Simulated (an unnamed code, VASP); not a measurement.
RbBr: VASP beside the unnamed code

INCAR

```
ALGO = Normal
EDIFF = 1E-7
EDIFFG = -0.08
ENCUT = 500
GGA = PE
GGA_COMPAT = F
IBRION = 2
ISIF = 3
ISMEAR = 0
LASPH = T
LCHARG = F
LREAL = F
LWAVE = F
NELM = 120
NELMIN = 4
NSW = 36
PREC = Accurate
SIGMA = 0.15
```

File KPOINTS:

```
k-points
0
Gamma
  4 4 4
```

File POSCAR:

```
RbBr
1.0
    0.0000000000      3.3452626400      3.3452626400
    3.3452626400      0.0000000000      3.3452626400
    3.3452626400      3.3452626400      0.0000000000
Rb Br
1 1
Direct
    0.5000000000      0.5000000000      0.5000000000
    0.0000000000      0.0000000000      0.0000000000
```

Input for the unnamed code:

```yaml
crystal:
  lattice:
    - [0.0, 3.34526264, 3.34526264]
    - [3.34526264, 0.0, 3.34526264]
    - [3.34526264, 3.34526264, 0.0]
  atoms:
    - { symbol: Rb, position: [0.5, 0.5, 0.5] }
    - { symbol: Br, position: [0.0, 0.0, 0.0] }
basis:
  ecutwfc: 420
kpoints:
  mp_grid: { grid: [4, 4, 4] }
hamiltonian:
  xc: pbe
scf:
  occupations: { method: gaussian, width: 0.15 }
  lower_state_search: "off"
output:
  forces: true
  stress: true
  eigenvalues: true
relax:
  adjacent_minimum: "off"
  f_tol: 0.08
  max_steps: 16
  cell: { stress_tol: 0.8 }
```

Change from the starting cell: species swapped into the YbS type (Fm-3m, No. 225).

Alike in both runs: task relaxation of cell and atoms; functional PBE; k mesh 4 × 4 × 4; occupations gaussian, width 0.15 eV; no spin polarisation.

```csv
,VASP,unnamed code
version,VASP 6.6.1,unnamed code
potentials or method,"VASP PAW PBE potentials, release 64 (Rb_sv, Br), cutoff 500 eV","scalar-relativistic, plane waves, PAW"
valence electrons in the cell,16,16
```

```tsv
	VASP	unnamed code	unnamed code less VASP
gap on the k mesh at the Fermi level, each at its own relaxed structure (eV)	4.13	4.23	+0.095
relaxed volume (Å³/atom)	44.24	42.52	-1.721
relaxed cell length with the largest relative difference (Å)	5.002	4.936	-0.0657
```

Noted on VASP's run: the volume moved by over 15 %.

Cost of the runs:

|  | VASP | unnamed code |
| --- | --- | --- |
| wall time | not given | 5.6 s |
| run on | 1 core | 1 thread |
| processor | Intel Xeon 8259CL | Arm Neoverse N1 |
| launch command | `mpirun -np 1 vasp_std > vasp.out` | `dft run input.yaml --threads 1 --pin off --max-ram 2560MiB --backend cpu --events-out ev --progress --plain --runs-dir out` |

Each run was timed once on a host shared with other jobs, which can slow it. The unnamed code's time covers its whole relaxation, of 4 steps. The unnamed code was a development build.
